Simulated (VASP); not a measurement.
Input of a VASP 6.6.1 run:

Contents of INCAR:

```
SYSTEM = Mg8HO8
PREC     = Accurate       ! precision mode
ENCUT    = 520            ! plane-wave cutoff, eV
EDIFF    = 1E-6           ! SCF threshold, eV
ISMEAR   = 0              ! smearing method
SIGMA    = 0.05           ! smearing width, eV
LREAL    = .FALSE.        ! projectors in reciprocal space
LASPH    = .TRUE.         ! aspherical terms in the spheres
NELM     = 120            ! most SCF steps
ALGO     = Normal         ! electronic algorithm
ISIF     = 2              ! what is computed and relaxed
LWAVE    = .FALSE.        ! write WAVECAR
LCHARG   = .FALSE.        ! write CHGCAR
GGA      = PE             ! functional
IVDW     = 12             ! dispersion correction
NELECT   = 64.0         
NBANDS   = 46             ! bands
GGA_COMPAT= .FALSE.
```

File KPOINTS:

```
regular mesh
0
G
  3 3 3
  0 0 0
```

File POSCAR:

```
Mg8HO8
1.0
    0.0000000000      3.9260000000      3.9260000000
    3.9260000000      0.0000000000      3.9260000000
    3.9260000000      3.9260000000      0.0000000000
Mg O H
8 8 1
Direct
   -0.0388804126      0.0021009934      0.0021397096
   -0.0035630413      0.0101646714      0.4963404228
   -0.0035753948      0.4962496179      0.0102822211
    0.0005126083      0.5021916709      0.5022273306
    0.5340435558      0.0020988283      0.0021398370
    0.4985371880     -0.0058537952      0.5081599592
    0.4985410087      0.5080453388     -0.0057491085
    0.4944509679      0.5021934539      0.5022268212
    0.2537371370      0.2533746816      0.2534707081
    0.2474131431      0.2227083546      0.7818056546
    0.2474184921      0.7816833928      0.2228188996
    0.2412792919      0.7508977331      0.7510054763
    0.7388062914      0.2533725166      0.2534675242
    0.7474938869      0.2632277127      0.7411816098
    0.7474894294      0.7411542282      0.2632665563
    0.7562073357      0.7508935303      0.7510022924
    0.2469696893      0.0024633214      0.0028428426
```

Potentials or basis: VASP PAW PBE potentials, release 64 (Mg, O, H).

The run is started by

```console
$ cat potpaw_PBE.64/Mg/POTCAR potpaw_PBE.64/O/POTCAR potpaw_PBE.64/H/POTCAR > POTCAR
$ mpirun -np 1 vasp_std > vasp.out
```

**Question.** What does it give for the dispersion energy per atom?

**Answer.** -0.356 eV.

**Question.** What does it give for the largest force?

**Answer.** 0.054 eV/Å.

Forces on the atoms (eV/Å):
```
Mg   0.001 -0.033 -0.029
Mg   0.024  0.000  0.001
Mg   0.019  0.000  0.000
Mg  -0.001 -0.015 -0.020
Mg   0.001  0.021  0.024
Mg  -0.017  0.001  0.000
Mg  -0.020 -0.001  0.002
Mg  -0.001  0.020  0.015
O   -0.003 -0.002 -0.002
O   -0.003 -0.037  0.039
O   -0.002  0.037 -0.034
O    0.005  0.001  0.002
O   -0.002  0.002  0.001
O   -0.003 -0.013  0.012
O   -0.002  0.013 -0.014
O    0.006 -0.003 -0.002
H   -0.003  0.010  0.006
```

Caveat: the k points lie up to 0.46 Å⁻¹ apart; the cell carries a net charge on a neutralising background, which shifts energy and pressure.

Run time: the PBE+D3(BJ) single point behind this (17 atoms in its input) took 2.4 min (wall time) on one MPI rank of Intel Xeon (Emerald Rapids). The host was shared, so the time is rough.
